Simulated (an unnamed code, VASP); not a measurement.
**Zr: VASP beside the unnamed code**

```
Zr
1.0
     3.24707    0.00000    0.00000
    -1.62353    2.81204    0.00000
     0.00000    0.00000    5.14928
Zr
2
Direct
  0.33333 0.66667 0.25000
  0.66667 0.33333 0.75000
```

Alike in both runs: functional r2SCAN; k mesh 15 × 15 × 8; occupations gaussian, width 0.1 eV; no spin polarisation.

The unnamed code relaxed the structure, and its values are those at the end. VASP's run is a single point on that final structure, the one shown.

|  | VASP | unnamed code |
| --- | --- | --- |
| version | VASP 6.6.1 | unnamed code |
| potentials or method | VASP PAW PBE potentials, release 64 (Zr_sv) | scalar-relativistic, plane waves, PAW |
| plane-wave cutoff (eV) | 520 | 500 |
| valence electrons in the cell | 24 | 24 |

```tsv
	VASP	unnamed code	unnamed code less VASP
gap on the k mesh at the Fermi level (eV)	none	none	-
pressure (GPa)	0.0	0.0	+0.01
```

VASP's potentials were made for PBE, not for r2SCAN. A gap of «none» marks a metal or a gap that the smearing closes.
